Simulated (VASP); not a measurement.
# Cu (Fm-3m) in VASP: further runs

Runs on Cu. Level: LDA. Tasks: relaxation of cell and atoms, single point.

Program: VASP 6.6.1. These are calculated values, not measurements. Logs are shortened: lines on timing, memory, paths and dates and some standing lists are left out, and cuts for length are marked.

## (1) The cell of the first run

The structure is cubic, space group Fm-3m (No. 225). The conventional cell has a = 3.610 Å, b = 3.610 Å, c = 3.610 Å, α = 90.00°, β = 90.00°, γ = 90.00°. Within 3.4 Å of Cu (site symmetry m-3m) lie 12 Cu at 2.55 Å.

## (2) Relaxation of cell and atoms, LDA

INCAR

```
SYSTEM = Cu
PREC     = Accurate       ! precision mode
ENCUT    = 600            ! plane-wave cutoff, eV
EDIFF    = 1E-7           ! SCF threshold, eV
ISMEAR   = 0              ! smearing method
SIGMA    = 0.1            ! smearing width, eV
LREAL    = .False.        ! projectors in reciprocal space
LASPH    = .True.         ! aspherical terms in the spheres
NELM     = 120            ! most SCF steps
ALGO     = Normal         ! electronic algorithm
ISIF     = 3              ! what is computed and relaxed
LWAVE    = .False.        ! write WAVECAR
LCHARG   = .False.        ! write CHGCAR
GGA      = CA             ! functional
IBRION   = 2              ! ionic algorithm
NSW      = 80             ! ionic steps
EDIFFG   = -0.003         ! ionic threshold
GGA_COMPAT= .False.      
NELMIN   = 4
```

KPOINTS

```
Automatic mesh
0
Gamma
  20 20 20
  0 0 0
```

POSCAR

```
Cu
1.0
    0.0000000000      1.8050000000      1.8050000000
    1.8050000000      0.0000000000      1.8050000000
    1.8050000000      1.8050000000      0.0000000000
Cu
1
Direct
    0.0000000000      0.0000000000      0.0000000000
```

Potentials or basis: VASP PAW LDA potentials, release 64 (Cu).

Started as:

```
$ cat potpaw_LDA.64/Cu/POTCAR > POTCAR
$ mpirun -np 1 vasp_std > vasp.out
```

OUTCAR:

```text
SYSTEM = Cu
   PREC = Accurate
   ENCUT = 600
   EDIFF = 1E-7
   ISMEAR = 0
   LREAL = .False.
   LASPH = .True.
   NELM = 120
   ISIF = 3
   GGA = CA
   IBRION = 2
   NSW = 80
   EDIFFG = -0.003
   NELMIN = 4

 ion  position               nearest neighbor table
   1  0.000  0.000  0.000-

  LATTYP: Found a face centered cubic cell.
 ALAT       =     3.6100000000

  Lattice vectors:

 A1 = (   0.0000000000,   1.8050000000,   1.8050000000)
 A2 = (   1.8050000000,   0.0000000000,   1.8050000000)
 A3 = (   1.8050000000,   1.8050000000,   0.0000000000)

Analysis of symmetry for initial positions (statically):
=====================================================================
 Subroutine PRICEL returns:
 Original cell was already a primitive cell.

 Routine SETGRP: Setting up the symmetry group for a
 face centered cubic supercell.

 Subroutine GETGRP returns: Found 48 space group operations
 (whereof 48 operations were pure point group operations)
 out of a pool of 48 trial point group operations.

The static configuration has the point symmetry O_h .

Analysis of symmetry for dynamics (positions and initial velocities):
=====================================================================
 Subroutine PRICEL returns:
 Original cell was already a primitive cell.

 Routine SETGRP: Setting up the symmetry group for a
 face centered cubic supercell.

 Subroutine GETGRP returns: Found 48 space group operations
 (whereof 48 operations were pure point group operations)
 out of a pool of 48 trial point group operations.

The dynamic configuration has the point symmetry O_h .

 Subroutine INISYM returns: Found 48 space group operations
 (whereof 48 operations are pure point group operations),
 and found     1 'primitive' translations

----------------------------------------------------------------------------------------

                                     Primitive cell

  volume of cell :      11.7615

  direct lattice vectors                    reciprocal lattice vectors
     0.000000000  1.805000000  1.805000000    -0.277008310  0.277008310  0.277008310
     1.805000000  0.000000000  1.805000000     0.277008310 -0.277008310  0.277008310
     1.805000000  1.805000000  0.000000000     0.277008310  0.277008310 -0.277008310

  length of vectors
     2.552655480  2.552655480  2.552655480     0.479792467  0.479792467  0.479792467

  position of ions in fractional coordinates (direct lattice)
     0.000000000  0.000000000  0.000000000

[... 92 lines left out ...]
   IALGO  =     38    algorithm
   IMIX   =      4    mixing-type and parameters
     AMIX     =   0.40;   BMIX     =  1.00
     AMIX_MAG =   1.60;   BMIX_MAG =  1.00
  volume/ion in A,a.u.               =      11.76        79.37
  Fermi-wavevector in a.u.,A,eV,Ry     =   1.600977  3.025409 34.873480  2.563128
  Thomas-Fermi vector in A             =   2.698028
   LORBIT       =      0    0 simple, 1 ext, 2 COOP (PROOUT), +10 PAW based schemes
   GGA     = CA    functional components
   LHFCALC =     F    Hartree Fock is set to
   AEXX    =    0.0000 exact exchange contribution
   IVDW    =     0    specifies the selected vdW correction
   LEPSILON=     F    determine dielectric tensor
   LRPA    =     F    only Hartree local field effects (RPA)
 conjugate gradient relaxation of ions
 non-spin polarized calculation
 Gauss-broadening in eV      SIGMA  =   0.10
  energy-cutoff  :      600.00
  volume of cell :       11.76
 maximum number of plane-waves:       400
   NGX = 11   NGY = 11   NGZ = 11

--------------------------------------- Ionic step        1  -------------------------------------------

 number of electron      11.0000003 magnetization

 Free energy of the ion-electron system (eV)
  ---------------------------------------------------
  ext. energy  EPLUGINS =         0.00000000
  ---------------------------------------------------
  free energy    TOTEN  =        -4.67874913 eV

  energy without entropy =       -4.67742608  energy(sigma->0) =       -4.67808760

------------------------ aborting loop because EDIFF is reached ----------------------------------------

  FORCE on cell =-STRESS in cart. coord.  units (eV):
  Direction    XX          YY          ZZ          XY          YZ          ZX
  --------------------------------------------------------------------------------------
  -------------------------------------------------------------------------------------
  Total       -0.8178242     -0.8178242     -0.8178242     -0.0000000     -0.0000000     -0.0000000
  in kB     -111.4060872   -111.4060872   -111.4060872     -0.0000000     -0.0000000     -0.0000000
  external PRESSURE =    -111.4060872 kB  Pullay stress =       0.0000000 kB
[... 162 lines left out ...]
--------------------------------------- Ionic step        6  -------------------------------------------

 number of electron      11.0000001 magnetization

 Free energy of the ion-electron system (eV)
  ---------------------------------------------------
  ext. energy  EPLUGINS =         0.00000000
  ---------------------------------------------------
  free energy    TOTEN  =        -4.70958555 eV

  energy without entropy =       -4.70833475  energy(sigma->0) =       -4.70896015

 E-fermi :   8.3133     XC(G=0): -13.5566

 val. band max:        8.2572039025   @ k =   0.4500   0.3000   0.0000
 cond. band min:       8.3225360231   @ k =   0.5000   0.2500   0.1000
 fundamental gap:      0.0653321206
 Fermi energy:         8.3133410905

 k-point     1 :       0.0000    0.0000    0.0000
  band No.  band energies     occupation
      1      -1.6078      2.00000
      2       5.0211      2.00000
      3       5.0211      2.00000
      4       5.0211      2.00000
      5       5.9644      2.00000
      6       5.9644      2.00000
      7      31.6247      0.00000
      8      34.7074      0.00000
      9      34.7074      0.00000
[... 265 lines left out ...]
 k-point    24 :      -0.3500    0.0500    0.0000
  band No.  band energies     occupation
      1       2.3324      2.00000
      2       5.0546      2.00000
      3       5.1001      2.00000
      4       5.2408      2.00000
      5       6.3157      2.00000
      6       6.6304      2.00000
      7      16.0736      0.00000
      8      28.9999      0.00000
      9      31.3892      0.00000

 [... further k-points ...]

------------------------ aborting loop because EDIFF is reached ----------------------------------------

  FORCE on cell =-STRESS in cart. coord.  units (eV):
  Direction    XX          YY          ZZ          XY          YZ          ZX
  --------------------------------------------------------------------------------------
  -------------------------------------------------------------------------------------
  Total       -0.0014340     -0.0014340     -0.0014340      0.0000000      0.0000000      0.0000000
  in kB       -0.2100346     -0.2100346     -0.2100346      0.0000000      0.0000000      0.0000000
  external PRESSURE =      -0.2100346 kB  Pullay stress =       0.0000000 kB
[... 16 lines left out ...]
  FREE ENERGIE OF THE ION-ELECTRON SYSTEM (eV)
  ---------------------------------------------------
  free  energy   TOTEN  =        -4.7095855514 eV

  energy  without entropy=       -4.7083347479  energy(sigma->0) =       -4.70896015

 reached required accuracy - stopping structural energy minimisation
```

Run time: 66 s. Hardware: 1 thread of Intel Xeon 8481C, shared host; peak memory 0.16 GiB.

What came out:

```yaml
Free_energy: -4.7096 eV
Relaxed_volume: 10.94 Å³/atom
Relaxed_cell: a = 2.492 Å, b = 2.492 Å, c = 2.492 Å, α = 60.00°, β = 60.00°, γ = 60.00°
Space_group_after_relaxing_to_0.1_Å: Fm-3m (No. 225)
Energy_gained_by_relaxing: 30.8 meV/atom
Ionic_steps: 6
Pressure_after_relaxing: 0.0 GPa
Band_gap_on_the_k_mesh: zero (an odd number of electrons rules out a gap without spin polarisation)
```

Step by step:
```tsv
step	energy change (eV)	largest force (eV/Å)	pressure (GPa)	volume (Å³)
1	0.0000	0.0000	-11.14	11.76
2	-0.0155	0.0000	9.97	10.42
3	-0.0308	0.0000	-0.05	10.94
4	-0.0308	0.0000	0.19	10.93
5	-0.0308	0.0000	-0.07	10.94
6	-0.0308	0.0000	-0.02	10.94
```

Final structure:
```
Cu
1.0
     0.00000    1.76189    1.76189
     1.76189    0.00000    1.76189
     1.76189    1.76189    0.00000
Cu
1
Direct
  0.00000 0.00000 0.00000
```

## (3) Single point, LDA

This run uses another cell than the first one, of 10.88 Å³/atom.

INCAR

```
  ALGO = Normal
  EDIFF = 1E-6
  ENCUT = 600
  GGA = CA
  GGA_COMPAT = F
  ISIF = 2
  ISMEAR = 0
  LASPH = T
  LCHARG = F
  LREAL = F
  LWAVE = F
  NBANDS = 12
  NELM = 120
  PREC = Accurate
  SIGMA = 0.1
```

KPOINTS

```
k-points
0
Gamma
  20 20 20
```

POSCAR

```
Cu
1.0
    0.0000000000      1.7589910855      1.7589910855
    1.7589910855      0.0000000000      1.7589910855
    1.7589910855      1.7589910855      0.0000000000
Cu
1
Direct
    0.0000000000      0.0000000000      0.0000000000
```

Potentials or basis: VASP PAW LDA potentials, release 64 (Cu).

Started as:

```
$ cat potpaw_LDA.64/Cu/POTCAR > POTCAR
$ mpirun -np 1 vasp_std > vasp.out
```

Run time: 22 s. Hardware: 1 thread of Intel Xeon 8481C, shared host; peak memory 0.15 GiB.

It converged, with:

* Free energy: -4.7091 eV
* Pressure: 1.0 GPa
* Band gap on the k mesh: zero (an odd number of electrons rules out a gap without spin polarisation)

Levels at points of the mesh, in eV from the Fermi level:
| k point | band 4 | band 5 | band 6 | band 7 | band 8 | band 9 |
| --- | --- | --- | --- | --- | --- | --- |
| (0.00, 0.00, 0.00) | -3.31 | -2.36 | -2.36 | 23.35 | 26.47 | 26.47 |
| (0.50, 0.00, 0.00) | -1.72 | -1.72 | -1.20 | 4.18 | 21.83 | 23.23 |
| (0.50, 0.50, 0.00) | -1.56 | -1.56 | 1.45 | 7.73 | 13.67 | 13.67 |

The gap in the log of VASP goes by the Fermi energy; the results here count the filled bands.